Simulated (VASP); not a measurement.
# Sr (P6_3/mmc) in VASP: a series of runs

Sr is run at these levels: LDA; tasks: single point.

Program: VASP 6.6.1. These are calculated values, not measurements. Logs are shortened: lines on timing, memory, paths and dates and some standing lists are left out, and cuts for length are marked.

## (1) The cell of the first run

Symmetry: P6_3/mmc, No. 194, hexagonal system. The conventional cell has a = 4.310 Å, b = 4.310 Å, c = 7.120 Å, α = 90.00°, β = 90.00°, γ = 120.00°. Sr (site symmetry -6m2) has 12 Sr at 4.31 to 4.34 Å within 5.7 Å.

This isn't the form of Sr at room conditions, which is fcc.

## (2) Single point, LDA (zz strain of +1 %)

Input file INCAR:

```
  ALGO = Normal
  EDIFF = 1E-7
  ENCUT = 520
  GGA = CA
  ISIF = 2
  ISMEAR = -1
  LASPH = True
  LCHARG = False
  LREAL = False
  LWAVE = False
  NBANDS = 17
  NELM = 80
  PREC = Accurate
  SIGMA = 0.08
```

Input file KPOINTS:

```
k-points
0
Gamma
  10 10 5
```

Input file POSCAR:

```
Sr
1.0
    4.3100002207      0.0000000000      0.0000000000
   -2.1550001104      3.7325696814      0.0000000000
    0.0000000000      0.0000000000      7.1205000000
Sr
2
Direct
    0.3333333333      0.6666666667      0.2500000000
    0.6666666667      0.3333333333      0.7500000000
```

Potentials or basis: VASP PAW LDA potentials, release 64 (Sr_sv).

Started as:

```bash
$ cat potpaw_LDA.64/Sr_sv/POTCAR > POTCAR
$ mpirun -np 1 vasp_std > vasp.out
```

OUTCAR:

```text
EDIFF = 1E-7
   ENCUT = 520
   GGA = CA
   ISIF = 2
   ISMEAR = -1
   LASPH = True
   LREAL = False
   NELM = 80
   PREC = Accurate

 ion  position               nearest neighbor table
   1  0.333  0.667  0.250-   2 4.34   2 4.34   2 4.34   2 4.34   2 4.34   2 4.34
   2  0.667  0.333  0.750-   1 4.34   1 4.34   1 4.34   1 4.34   1 4.34   1 4.34

  LATTYP: Found a hexagonal cell.
 ALAT       =     4.3100002207
 C/A-ratio  =     1.6520880825

  Lattice vectors:

 A1 = (   4.3100002207,   0.0000000000,   0.0000000000)
 A2 = (  -2.1550001104,   3.7325696814,   0.0000000000)
 A3 = (   0.0000000000,   0.0000000000,   7.1205000000)

Analysis of symmetry for initial positions (statically):
=====================================================================
 Subroutine PRICEL returns:
 Original cell was already a primitive cell.

 Routine SETGRP: Setting up the symmetry group for a
 hexagonal supercell.

 Subroutine GETGRP returns: Found 24 space group operations
 (whereof 12 operations were pure point group operations)
 out of a pool of 24 trial point group operations.

The static configuration has the point symmetry D_3d.
 The point group associated with its full space group is D_6h.

Analysis of symmetry for dynamics (positions and initial velocities):
=====================================================================
 Subroutine PRICEL returns:
 Original cell was already a primitive cell.

 Routine SETGRP: Setting up the symmetry group for a
 hexagonal supercell.

 Subroutine GETGRP returns: Found 24 space group operations
 (whereof 12 operations were pure point group operations)
 out of a pool of 24 trial point group operations.

The dynamic configuration has the point symmetry D_3d.
 The point group associated with its full space group is D_6h.

 Subroutine INISYM returns: Found 24 space group operations
 (whereof 12 operations are pure point group operations),
 and found     1 'primitive' translations

----------------------------------------------------------------------------------------

                                     Primitive cell

  volume of cell :     114.5502

  direct lattice vectors                    reciprocal lattice vectors
     4.310000221  0.000000000  0.000000000     0.232018550  0.133955972  0.000000000
    -2.155000110  3.732569681  0.000000000     0.000000000  0.267911944  0.000000000
     0.000000000  0.000000000  7.120500000     0.000000000  0.000000000  0.140439576

  length of vectors
     4.310000221  4.310000221  7.120500000     0.267911944  0.267911944  0.140439576

  position of ions in fractional coordinates (direct lattice)
     0.333333333  0.666666667  0.250000000
     0.666666667  0.333333333  0.750000000

  ion indices of the primitive-cell ions
   primitive index   ion index
                 1           1
                 2           2

----------------------------------------------------------------------------------------

 KPOINTS: k-points

Automatic generation of k-mesh.
 Grid dimensions read from file:
 generate k-points for:   10   10    5

 Generating k-lattice:

  Cartesian coordinates                     Fractional coordinates (reciprocal lattice)
     0.023201855  0.013395597  0.000000000     0.100000000 -0.000000000  0.000000000
     0.000000000  0.026791194  0.000000000     0.000000000  0.100000000  0.000000000
     0.000000000  0.000000000  0.028087915     0.000000000  0.000000000  0.200000000

  Length of vectors
     0.026791194  0.026791194  0.028087915

  Shift w.r.t. Gamma in fractional coordinates (k-lattice)
     0.000000000  0.000000000  0.000000000

 Subroutine IBZKPT returns following result:
 ===========================================

 Found     42 irreducible k-points:

 Following reciprocal coordinates:
            Coordinates               Weight
  0.000000  0.000000  0.000000      1.000000
  0.100000  0.000000  0.000000      6.000000
  0.200000  0.000000  0.000000      6.000000
  0.300000  0.000000  0.000000      6.000000
  0.400000  0.000000  0.000000      6.000000
  0.500000  0.000000  0.000000      3.000000
[... 16 lines left out ...]
  0.300000  0.100000  0.200000     24.000000
  0.400000  0.100000  0.200000     24.000000
 [... further k-points ...]
   k-points           NKPTS =     42   k-points in BZ     NKDIM =     42   number of bands    NBANDS=     17
   number of dos      NEDOS =    301   number of ions     NIONS =      2
   total plane-waves  NPLWV =  55296
   dimension x,y,z NGX =    32 NGY =   32 NGZ =   54
   dimension x,y,z NGXF=    64 NGYF=   64 NGZF=  108
   ions per type =               2
   NGX,Y,Z   is equivalent  to a cutoff of  12.34, 12.34, 12.61 a.u.
   NGXF,Y,Z  is equivalent  to a cutoff of  24.69, 24.69, 25.22 a.u.
 SYSTEM =  unknown system
   PREC   = accura    normal or accurate (medium, high low for compatibility)
   ISTART =      0    job   : 0-new  1-cont  2-samecut
   ICHARG =      2    charge: 1-file 2-atom 10-const
   ISPIN  =      1    spin polarized calculation?
   LNONCOLLINEAR =      F non collinear calculations
   LSORBIT =      F    spin-orbit coupling
   LASPH  =      T    aspherical Exc in radial PAW
   ENCUT  =  520.0 eV  38.22 Ry    6.18 a.u.   8.01  8.01 13.24*2*pi/ulx,y,z
   NELM   =     80;   NELMIN=  2; NELMDL= -5     # of ELM steps
   EDIFF  = 0.1E-06   stopping-criterion for ELM
   LREAL  =      F    real-space projection
   EDIFFG = 0.1E-05   stopping-criterion for IOM
   NSW    =      0    number of steps for IOM
   IBRION =     -1    ionic relax: 0-MD 1-quasi-New 2-CG
   NFREE  =      0    steps in history (QN), initial steepest desc. (CG)
   ISIF   =      2    stress and relaxation
   ISYM   =      2    0-nonsym 1-usesym 2-fastsym
   POTIM  = 0.5000    time-step for ionic-motion
   TEBEG  =    0.0;   TEEND  =   0.0 temperature during run
   PSTRESS=    0.0 pullay stress
   NELECT =      20.0000    total number of electrons
   NUPDOWN=      -1.0000    fix difference up-down
   EMIN   =  10.00;   EMAX   =-10.00  energy-range for DOS
   EFERMI =   0.00;   METHOD = LEGACY
   ISMEAR =    -1;   SIGMA  =   0.08  broadening in eV -4-tet -1-fermi 0-gaus
   EFERMI_NEDOS =   21; number of points for ismear=-14 and -15
   IALGO  =     38    algorithm
   IMIX   =      4    mixing-type and parameters
     AMIX     =   0.40;   BMIX     =  1.00
     AMIX_MAG =   1.60;   BMIX_MAG =  1.00
  volume/ion in A,a.u.               =      57.28       386.51
  Fermi-wavevector in a.u.,A,eV,Ry     =   0.914997  1.729093 11.391059  0.837219
  Thomas-Fermi vector in A             =   2.039688
   LORBIT       =      0    0 simple, 1 ext, 2 COOP (PROOUT), +10 PAW based schemes
   GGA     = CA    functional components
   LHFCALC =     F    Hartree Fock is set to
   AEXX    =    0.0000 exact exchange contribution
   IVDW    =     0    specifies the selected vdW correction
   LEPSILON=     F    determine dielectric tensor
   LRPA    =     F    only Hartree local field effects (RPA)
 non-spin polarized calculation
  energy-cutoff  :      520.00
  volume of cell :      114.55
 maximum number of plane-waves:      3110
   NGX = 17   NGY = 17   NGZ = 27

 number of electron      20.0000000 magnetization

 Free energy of the ion-electron system (eV)
  ---------------------------------------------------
  ext. energy  EPLUGINS =         0.00000000
  ---------------------------------------------------
  free energy    TOTEN  =        -3.71228429 eV

  energy without entropy =       -3.65307787  energy(sigma->0) =       -3.68268108

 E-fermi :   1.2875     XC(G=0):  -7.4307

 val. band max:        1.2828928275   @ k =   0.3000   0.3000   0.0000
 cond. band min:       1.2952212682   @ k =   0.2000   0.0000   0.0000
 fundamental gap:      0.0123284407
 Fermi energy:         1.2875335903

 k-point     1 :       0.0000    0.0000    0.0000
  band No.  band energies     occupation
      1     -35.2506      2.00000
      2     -35.2394      2.00000
      3     -17.4080      2.00000
      4     -17.2633      2.00000
      5     -17.2633      2.00000
      6     -17.2407      2.00000
[... 9 lines left out ...]
     16       3.8300      0.00000
     17       4.3592      0.00000

 k-point     2 :       0.1000    0.0000    0.0000
  band No.  band energies     occupation
      1     -35.2495      2.00000
      2     -35.2388      2.00000
      3     -17.4025      2.00000
      4     -17.2764      2.00000
      5     -17.2674      2.00000
      6     -17.2543      2.00000
[... 9 lines left out ...]
     16       3.9613      0.00000
     17       4.1080      0.00000

 k-point     3 :       0.2000    0.0000    0.0000
  band No.  band energies     occupation
      1     -35.2468      2.00000
      2     -35.2375      2.00000
      3     -17.3874      2.00000
      4     -17.3110      2.00000
      5     -17.2892      2.00000
      6     -17.2778      2.00000
[... 9 lines left out ...]
     16       3.9621      0.00000
     17       3.9653      0.00000

 k-point     4 :       0.3000    0.0000    0.0000
  band No.  band energies     occupation
      1     -35.2431      2.00000
      2     -35.2359      2.00000
      3     -17.3659      2.00000
      4     -17.3538      2.00000
      5     -17.3312      2.00000
      6     -17.2902      2.00000
[... 9 lines left out ...]
     16       4.3934      0.00000
     17       4.5600      0.00000
[... 343 lines left out ...]
      1     -35.2437      2.00000
      2     -35.2372      2.00000
      3     -17.3719      2.00000
      4     -17.3283      2.00000
      5     -17.3194      2.00000
      6     -17.2849      2.00000
[... 9 lines left out ...]
     16       4.1697      0.00000
     17       4.4936      0.00000

 k-point    23 :       0.3000    0.1000    0.2000
  band No.  band energies     occupation
      1     -35.2404      2.00000
      2     -35.2358      2.00000
      3     -17.3820      2.00000
      4     -17.3608      2.00000
      5     -17.3288      2.00000
      6     -17.2983      2.00000
[... 9 lines left out ...]
     16       4.5053      0.00000
     17       5.0010      0.00000

 k-point    24 :       0.4000    0.1000    0.2000
  band No.  band energies     occupation
      1     -35.2382      2.00000
      2     -35.2352      2.00000
      3     -17.4007      2.00000
      4     -17.3795      2.00000
      5     -17.3220      2.00000
      6     -17.3038      2.00000
[... 9 lines left out ...]
     16       4.8944      0.00000
     17       5.1757      0.00000

 [... further k-points ...]

------------------------ aborting loop because EDIFF is reached ----------------------------------------

  FORCE on cell =-STRESS in cart. coord.  units (eV):
  Direction    XX          YY          ZZ          XY          YZ          ZX
  --------------------------------------------------------------------------------------
  -------------------------------------------------------------------------------------
  Total       -1.1448206     -1.1448206     -1.2247468      0.0000000     -0.0000000      0.0000000
  in kB      -16.0122481    -16.0122481    -17.1301508      0.0000000     -0.0000000      0.0000000
  external PRESSURE =     -16.3848823 kB  Pullay stress =       0.0000000 kB

 VOLUME and BASIS-vectors are now :
 -----------------------------------------------------------------------------
  energy-cutoff  :      520.00
  volume of cell :      114.55
      direct lattice vectors                 reciprocal lattice vectors
     4.310000221  0.000000000  0.000000000     0.232018550  0.133955972  0.000000000
    -2.155000110  3.732569681  0.000000000     0.000000000  0.267911944  0.000000000
     0.000000000  0.000000000  7.120500000     0.000000000  0.000000000  0.140439576

 POSITION                                       TOTAL-FORCE (eV/Angst)
 -----------------------------------------------------------------------------------
     -0.00000      2.48838      1.78012         0.000000     -0.000000     -0.000000
      2.15500      1.24419      5.34037        -0.000000      0.000000      0.000000
 -----------------------------------------------------------------------------------
    total drift:                               -0.000000      0.000000     -0.000000

  FREE ENERGIE OF THE ION-ELECTRON SYSTEM (eV)
  ---------------------------------------------------
  free  energy   TOTEN  =        -3.7122842911 eV

  energy  without entropy=       -3.6530778704  energy(sigma->0) =       -3.68268108
```

Run time: 33 s. Hardware: 1 thread of Intel Xeon 6975P-C (Granite Rapids), shared host; peak memory 0.22 GiB.

Results:

```
Free energy            : -3.7123 eV
Pressure               : -1.6 GPa
Band gap on the k mesh : zero (bands 10 and 11 overlap by 0.13 eV)
```

Stress tensor (GPa, compression positive):
```
-1.60  0.00  0.00
 0.00 -1.60  0.00
 0.00  0.00 -1.71
```

Levels at points of the mesh, in eV from the Fermi level:
| k point | band 6 | band 7 | band 8 | band 9 | band 10 | band 11 | band 12 | band 13 | band 14 | band 15 |
| --- | --- | --- | --- | --- | --- | --- | --- | --- | --- | --- |
| (0.00, 0.00, 0.00) | -18.53 | -18.53 | -18.53 | -3.60 | -1.20 | 0.04 | 2.11 | 2.18 | 2.18 | 2.54 |
| (0.50, 0.00, 0.00) | -18.59 | -18.57 | -18.55 | -1.13 | -0.52 | 0.08 | 0.24 | 1.23 | 1.75 | 2.10 |

Caveat: the cell differs from its parent crystal (zz strain of +1 %).

(Continued in part 2 of 2.)

The gap in the log of VASP goes by the Fermi energy; the results here count the filled bands.